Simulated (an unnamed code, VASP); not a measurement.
**Cu2O: VASP beside the unnamed code**

The input INCAR:

```
SYSTEM = Cu2O
  PREC = Accurate
  ENCUT = 600
  EDIFF = 1E-6
  ISMEAR = 0
  SIGMA = 0.02
  LREAL = .FALSE.
  LASPH = .TRUE.
  NELM = 120
  ALGO = Normal
  ISIF = 2
  LWAVE = .FALSE.
  LCHARG = .FALSE.
  GGA = PS
  NBANDS = 37
  GGA_COMPAT = .FALSE.
```

File KPOINTS:

```
regular mesh
0
G
  8 8 8
  0 0 0
```

The input POSCAR:

```
Cu2O
1.0
    4.3490233870      0.0000000000      0.0000000000
    0.0000000000      4.1631763217      0.0000000000
    0.0000000000      0.0000000000      4.1631763217
Cu O
4 2
Direct
    0.2500000000      0.2500000000      0.2500000000
    0.2500000000      0.7500000000      0.7500000000
    0.7500000000      0.7500000000      0.2500000000
    0.7500000000      0.2500000000      0.7500000000
    0.0000000000      0.0000000000      0.0000000000
    0.5000000000      0.5000000000      0.5000000000
```

Input for the unnamed code:

```yaml
crystal:
  lattice:
    - [4.349023387, 0.0, 0.0]
    - [0.0, 4.1631763217, 0.0]
    - [0.0, 0.0, 4.1631763217]
  atoms:
    - { symbol: Cu, position: [0.25, 0.25, 0.25] }
    - { symbol: Cu, position: [0.25, 0.75, 0.75] }
    - { symbol: Cu, position: [0.75, 0.75, 0.25] }
    - { symbol: Cu, position: [0.75, 0.25, 0.75] }
    - { symbol: O, position: [0.0, 0.0, 0.0] }
    - { symbol: O, position: [0.5, 0.5, 0.5] }
basis:
  ecutwfc: 420
kpoints:
  mp_grid: { grid: [8, 8, 8] }
  band_path: { path: [VBM, CBM], npoints: 2 }
hamiltonian:
  xc: pbesol
scf:
  occupations: { method: gaussian, width: 0.02 }
output:
  forces: true
  stress: true
  eigenvalues: true
checkpoint:
  read: start.run
  write: ck
  compress: false
  write_wavefunctions: false
  write_every: 100000
```

Alike in both runs: task single point; functional PBEsol; k mesh 8 × 8 × 8; occupations gaussian, width 0.02 eV; no spin polarisation.

```csv
,VASP,unnamed code
version,VASP 6.6.1,unnamed code
potentials or method,"VASP PAW PBE potentials, release 64 (Cu, O)","scalar-relativistic, plane waves, PAW"
plane-wave cutoff (eV),600,420
valence electrons in the cell,56,88
```

```tsv
	VASP	unnamed code	unnamed code less VASP
gap on the k mesh at the Fermi level (eV)	0.52	0.51	-0.006
least direct gap on the mesh (eV)	0.52	0.51	-0.006
pressure (GPa)	0.5	-0.3	-0.79
traceless stress, the component that is largest in VASP (GPa)	-0.47	-0.53	-0.055
```

VASP's potentials were made for PBE, not for PBEsol. The functional is the same, so the differences come from potentials, cutoffs and numerics. VASP's potentials hold 56 valence electrons a cell and the unnamed code's 88, so a difference there can come from the potentials and not from the codes.

Time and hardware:

- unnamed code: 28 s of wall time on 1 thread of an Arm Neoverse V1, started by `dft run input.yaml --threads 1 --pin off --max-ram 2560MiB --backend cpu --events-out ev --progress --plain --runs-dir out`.

Each time is that of a single run on a shared host, so it is rough. A run may also have computed things that aren't shown. The unnamed code was a development build.
